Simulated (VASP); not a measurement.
# Sn8TeSe7 (Pm) in VASP: single point with PBE+D3(BJ)

Aim: the single point of Sn8TeSe7 with PBE+D3(BJ).

Program: VASP 6.6.1. These are calculated values, not measurements. Logs are shortened: lines on timing, memory, paths and dates and some standing lists are left out, and cuts for length are marked.

## (1) The cell of the first run

It takes space group Pm (No. 6, monoclinic). The conventional cell has a = 4.728 Å, b = 8.300 Å, c = 11.732 Å, α = 90.00°, β = 90.00°, γ = 90.00°. Within 3.7 Å of Sn (site symmetry 1) lie 6 Se at 2.78 to 3.59 Å and 2 Sn at 3.67 Å. Sn (site symmetry m) has 5 Se at 2.78 to 3.59 Å and 1 Te at 3.59 Å and 2 Sn at 3.67 Å within 3.7 Å. Within 3.7 Å of Sn (site symmetry m) lie 6 Se at 2.78 to 3.59 Å and 2 Sn at 3.67 Å. Within 3.7 Å of Sn (site symmetry m) lie 1 Te at 2.78 Å and 5 Se at 2.78 to 3.59 Å and 2 Sn at 3.67 Å. Sn (site symmetry m) has 6 Se at 2.78 to 3.59 Å and 2 Sn at 3.67 Å within 3.7 Å. Within 3.7 Å of Sn (site symmetry 1) lie 4 Se at 2.78 to 3.59 Å and 2 Te at 2.78 to 3.59 Å and 2 Sn at 3.67 Å. Te (site symmetry m) has 6 Sn at 2.78 to 3.59 Å within 3.7 Å. Within 3.7 Å of Se (site symmetry m) lie 6 Sn at 2.78 to 3.59 Å.

## (2) Single point, PBE+D3(BJ)

Input file INCAR:

```
SYSTEM = Sn8TeSe7
ALGO = Normal
EDIFF = 1E-6
ENCUT = 520
GGA = PE
ISIF = 2
ISMEAR = 0
IVDW = 12
LASPH = .True.
LCHARG = .False.
LREAL = Auto
LWAVE = .False.
NBANDS = 94
NELM = 80
PREC = Accurate
SIGMA = 0.1
```

Input file KPOINTS:

```
k-points
0
Gamma
  2 2 4
  0 0 0
```

Input file POSCAR:

```
Sn8TeSe7
1.0
   11.7320199200      0.0000000000      0.0000000000
    0.0000000000      8.3003010100      0.0000000000
    0.0000000000      0.0000000000      4.7281354600
Sn Te Se
8 1 7
Direct
    0.6187868500      0.3750000000      0.3765543000
    0.6187868500      0.8750000000      0.3765543000
    0.8812131500      0.1250000000      0.8765543000
    0.8812131500      0.6250000000      0.8765543000
    0.3812131500      0.1250000000      0.6234457000
    0.3812131500      0.6250000000      0.6234457000
    0.1187868500      0.3750000000      0.1234457000
    0.1187868500      0.8750000000      0.1234457000
    0.1485530300      0.1250000000      0.5091818000
    0.1485530300      0.6250000000      0.5091818000
    0.6485530300      0.1250000000      0.9908182000
    0.6485530300      0.6250000000      0.9908182000
    0.3514469700      0.3750000000      0.0091818000
    0.3514469700      0.8750000000      0.0091818000
    0.8514469700      0.3750000000      0.4908182000
    0.8514469700      0.8750000000      0.4908182000
```

Potentials or basis: VASP PAW PBE potentials, release 64 (Sn_d, Te, Se).

On the command line:

```
$ cat potpaw_PBE.64/Sn_d/POTCAR potpaw_PBE.64/Te/POTCAR potpaw_PBE.64/Se/POTCAR > POTCAR
$ mpirun -np 1 vasp_std > vasp.out
```

OUTCAR:

```text
SYSTEM = Sn8TeSe7
   EDIFF = 1E-6
   ENCUT = 520
   GGA = PE
   ISIF = 2
   ISMEAR = 0
   IVDW = 12
   LASPH = .True.
   LREAL = Auto
   NELM = 80
   PREC = Accurate
 IVDW          = 12

 ion  position               nearest neighbor table
   1  0.619  0.375  0.377-  15 2.78  12 2.78  11 2.78   6 3.67   5 3.67
   2  0.619  0.875  0.377-  16 2.78  12 2.78  11 2.78   6 3.67   5 3.67
   3  0.881  0.125  0.877-  11 2.78  15 2.78  16 2.78   9 3.59   7 3.67   8 3.67
   4  0.881  0.625  0.877-  12 2.78  15 2.78  16 2.78   8 3.67   7 3.67
   5  0.381  0.125  0.623-   9 2.78  13 2.78  14 2.78   2 3.67   1 3.67
   6  0.381  0.625  0.623-  10 2.78  13 2.78  14 2.78   2 3.67   1 3.67
   7  0.119  0.375  0.123-  13 2.78  10 2.78   9 2.78   9 3.59   3 3.67   4 3.67
   8  0.119  0.875  0.123-  14 2.78  10 2.78   9 2.78   9 3.59   3 3.67   4 3.67
   9  0.149  0.125  0.509-   5 2.78   7 2.78   8 2.78   3 3.59   7 3.59   8 3.59
  10  0.149  0.625  0.509-   6 2.78   7 2.78   8 2.78
  11  0.649  0.125  0.991-   3 2.78   2 2.78   1 2.78
  12  0.649  0.625  0.991-   4 2.78   2 2.78   1 2.78
  13  0.351  0.375  0.009-   7 2.78   6 2.78   5 2.78
  14  0.351  0.875  0.009-   8 2.78   6 2.78   5 2.78
  15  0.851  0.375  0.491-   1 2.78   3 2.78   4 2.78
  16  0.851  0.875  0.491-   2 2.78   3 2.78   4 2.78

  LATTYP: Found a simple orthorhombic cell.
 ALAT       =     4.7281354600
 B/A-ratio  =     1.7555125229
 C/A-ratio  =     2.4813206007

  Lattice vectors:

 A1 = (   0.0000000000,   0.0000000000,  -4.7281354600)
 A2 = (   0.0000000000,   8.3003010100,   0.0000000000)
 A3 = (  11.7320199200,   0.0000000000,   0.0000000000)

Analysis of symmetry for initial positions (statically):
=====================================================================
 Subroutine PRICEL returns:
 Original cell was already a primitive cell.

 Routine SETGRP: Setting up the symmetry group for a
 simple orthorhombic supercell.

 Subroutine GETGRP returns: Found  2 space group operations
 (whereof  1 operations were pure point group operations)
 out of a pool of  8 trial point group operations.

The static configuration has the point symmetry C_1 .
 The point group associated with its full space group is C_1h.

Analysis of symmetry for dynamics (positions and initial velocities):
=====================================================================
 Subroutine PRICEL returns:
 Original cell was already a primitive cell.

 Routine SETGRP: Setting up the symmetry group for a
 simple orthorhombic supercell.

 Subroutine GETGRP returns: Found  2 space group operations
 (whereof  1 operations were pure point group operations)
[... 127 lines left out ...]
   TEBEG  =    0.0;   TEEND  =   0.0 temperature during run
   PSTRESS=    0.0 pullay stress
   NELECT =     160.0000    total number of electrons
   NUPDOWN=      -1.0000    fix difference up-down
   EMIN   =  10.00;   EMAX   =-10.00  energy-range for DOS
   EFERMI =   0.00;   METHOD = LEGACY
   ISMEAR =     0;   SIGMA  =   0.10  broadening in eV -4-tet -1-fermi 0-gaus
   EFERMI_NEDOS =   21; number of points for ismear=-14 and -15
   IALGO  =     38    algorithm
   IMIX   =      4    mixing-type and parameters
     AMIX     =   0.40;   BMIX     =  1.00
     AMIX_MAG =   1.60;   BMIX_MAG =  1.00
  volume/ion in A,a.u.               =      28.78       194.19
  Fermi-wavevector in a.u.,A,eV,Ry     =   1.150966  2.175011 18.023959  1.324724
  Thomas-Fermi vector in A             =   2.287627
   LORBIT       =      0    0 simple, 1 ext, 2 COOP (PROOUT), +10 PAW based schemes
   GGA     = PE    functional components
   LHFCALC =     F    Hartree Fock is set to
   AEXX    =    0.0000 exact exchange contribution
   IVDW    =    12    specifies the selected vdW correction
   LEPSILON=     F    determine dielectric tensor
   LRPA    =     F    only Hartree local field effects (RPA)
 non-spin polarized calculation
 Gauss-broadening in eV      SIGMA  =   0.10
  energy-cutoff  :      520.00
  volume of cell :      460.42
 maximum number of plane-waves:     12432
 NGX is ok and might be reduce to    90
   NGX = 43   NGY = 31   NGZ = 17

 number of electron     159.9999993 magnetization

 Free energy of the ion-electron system (eV)
  ---------------------------------------------------
  ext. energy  EPLUGINS =         0.00000000
  ---------------------------------------------------
  free energy    TOTEN  =       -64.65592629 eV

  energy without entropy =      -64.65592629  energy(sigma->0) =      -64.65592629

 E-fermi :   5.3070     XC(G=0):  -9.3901

 val. band max:        4.8362627907   @ k =   0.0000   0.0000   0.5000
 cond. band min:       5.8578588424   @ k =   0.0000   0.0000   0.0000
 fundamental gap:      1.0215960517
 Fermi energy:         5.3069916013

 k-point     1 :       0.0000    0.0000    0.0000
  band No.  band energies     occupation
      1     -16.3169      2.00000
      2     -16.3064      2.00000
      3     -16.3018      2.00000
      4     -16.2969      2.00000
      5     -16.2962      2.00000
      6     -16.2923      2.00000
[... 1129 lines left out ...]
     91       8.3675      0.00000
     92       8.4225      0.00000
 [bands above 92 left out]

------------------------ aborting loop because EDIFF is reached ----------------------------------------

 Edisp (eV)   -5.59882

 E8    (eV) :    -2.5467

  FORCE on cell =-STRESS in cart. coord.  units (eV):
  Direction    XX          YY          ZZ          XY          YZ          ZX
  --------------------------------------------------------------------------------------
  -------------------------------------------------------------------------------------
  Total       1.10681     1.66014    -1.42258     0.00000     0.00000     0.82864
  in kB       3.85147     5.77696    -4.95028     0.00000     0.00000     2.88350
  external pressure =        1.56 kB  Pullay stress =        0.00 kB

 VOLUME and BASIS-vectors are now :
 -----------------------------------------------------------------------------
  energy-cutoff  :      520.00
  volume of cell :      460.42
      direct lattice vectors                 reciprocal lattice vectors
    11.732019920  0.000000000  0.000000000     0.085236814  0.000000000  0.000000000
     0.000000000  8.300301010  0.000000000     0.000000000  0.120477558  0.000000000
     0.000000000  0.000000000  4.728135460     0.000000000  0.000000000  0.211499863

 POSITION                                       TOTAL-FORCE (eV/Angst)
 -----------------------------------------------------------------------------------
      7.25962      3.11261      1.78040         0.003614     -0.018190      0.054259
      7.25962      7.26276      1.78040         0.003614      0.018190      0.054259
     10.33841      1.03754      4.14447        -0.082873      0.000000      0.113995
     10.33841      5.18769      4.14447         0.043164      0.000000      0.086585
      4.47240      1.03754      2.94774         1.088044      0.000000      0.146113
      4.47240      5.18769      2.94774        -0.022285      0.000000     -0.068978
[... 8 lines left out ...]
      9.98919      3.11261      2.32065         0.092134     -0.025796     -0.095076
      9.98919      7.26276      2.32065         0.092134      0.025796     -0.095076
 -----------------------------------------------------------------------------------
    total drift:                               -0.003964      0.000000      0.001659

  FREE ENERGIE OF THE ION-ELECTRON SYSTEM (eV)
  ---------------------------------------------------
  free  energy   TOTEN  =       -70.2547488438 eV

  energy  without entropy=      -70.2547488438  energy(sigma->0) =      -70.25474884
```

Wall time 12 min (1 thread of Intel Xeon Platinum 8259CL at 2.50GHz (Skylake/Cascade Lake), shared host); peak memory 0.65 GiB.

What came out:

| Quantity | Value |
| --- | --- |
| Free energy | -70.2547 eV |
| Pressure | 0.2 GPa |
| Largest force | 1.420 eV/Å |
| Band gap on the k mesh | 1.02 eV (least direct gap 1.08 eV) |
| Dispersion energy per atom | -0.350 eV |

Forces on the atoms (eV/Å):
```
Sn   0.004 -0.018  0.054
Sn   0.004  0.018  0.054
Sn  -0.083  0.000  0.114
Sn   0.043  0.000  0.087
Sn   1.088  0.000  0.146
Sn  -0.022  0.000 -0.069
Sn  -0.172  0.900 -0.711
Sn  -0.172 -0.900 -0.711
Te  -0.842  0.000  1.143
Se  -0.085  0.000  0.079
Se  -0.039  0.000 -0.091
Se  -0.090  0.000 -0.106
Se   0.091  0.003  0.100
Se   0.091 -0.003  0.100
Se   0.092 -0.026 -0.095
Se   0.092  0.026 -0.095
```

Stress tensor (GPa, compression positive):
```
 0.39  0.00  0.29
 0.00  0.58  0.00
 0.29  0.00 -0.50
```

Caveat: spin-orbit coupling is left out, which moves the levels of the heavy elements; forces of over 1 eV/Å act on the atoms, so gaps and moduli don't describe the material at rest. A k mesh can miss the band edges.
